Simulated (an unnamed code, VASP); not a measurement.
Si: VASP beside the unnamed code

File INCAR:

```
ALGO = Normal
EDIFF = 1E-6
ENCUT = 520
ISIF = 2
ISMEAR = 0
LASPH = True
LCHARG = False
LREAL = False
LWAVE = False
NBANDS = 11
NELM = 100
PREC = Accurate
SIGMA = 0.05
```

Contents of KPOINTS:

```
k-points
0
Gamma
  12 12 12
```

Contents of POSCAR:

```
Si
1.0
    0.0000000000      2.9472468443      2.6535349594
    2.5016150190      0.0000000000      2.6535349594
    2.5016150190      2.9472468443      0.0000000000
Si
2
Direct
    0.5000000000      0.5000000000      0.5000000000
    0.7500000000      0.7500000000      0.7500000000
```

Input for the unnamed code:

```yaml
crystal:
  lattice:
    - [0.0, 2.9472468443, 2.6535349594]
    - [2.501615019, 0.0, 2.6535349594]
    - [2.501615019, 2.9472468443, 0.0]
  atoms:
    - { symbol: Si, position: [0.5, 0.5, 0.5] }
    - { symbol: Si, position: [0.75, 0.75, 0.75] }
basis:
  ecutwfc: 420
kpoints:
  mp_grid: { grid: [12, 12, 12] }
hamiltonian:
  xc: lda
  pseudopotentials: { kind: paw, paw: { folder: soft_1 } }
scf:
  occupations: { method: gaussian, width: 0.05 }
output:
  forces: true
  stress: true
  eigenvalues: true
```

Change from the starting cell: strain +e along x and -e along y -0.0825, strain +e along z and -e/2 along x and y -0.0175.

Alike in both runs: task single point; functional LDA; k mesh 12 × 12 × 12; occupations gaussian, width 0.05 eV; no spin polarisation.

```csv
,VASP,unnamed code
version,VASP 6.6.1,unnamed code
potentials or method,"VASP PAW LDA potentials, release 64 (Si), cutoff 520 eV","scalar-relativistic, plane waves, PAW"
valence electrons in the cell,8,8
```

```tsv
	VASP	unnamed code	unnamed code less VASP
gap on the k mesh at the Fermi level (eV)	none	none	-
pressure (GPa)	-0.1	-0.1	-0.05
traceless stress, the component that is largest in VASP (GPa)	-9.80	-9.80	-0.002
```

LDA's correlation is that of Perdew and Zunger in VASP and of Perdew and Wang (1992) in the unnamed code. A gap of «none» marks a metal or a gap that the smearing closes.

Time and hardware:

|  | VASP | unnamed code |
| --- | --- | --- |
| wall time | not given | 2 s |
| run on | 1 core | 1 thread |
| processor | Intel Xeon Platinum 8259CL (Skylake/Cascade Lake) | AMD EPYC 9R45 (Zen 5) |
| launch command | `mpirun -np 1 vasp_std > vasp.out` | `dft run input.yaml --threads 1 --pin off --max-ram 2048MiB --backend cpu --events-out ev --progress --plain --runs-dir out` |

Each time is that of a single run on a shared host, so it is rough. A run may also have computed things that aren't shown. The unnamed code was a development build. These times show the scale of the cost.
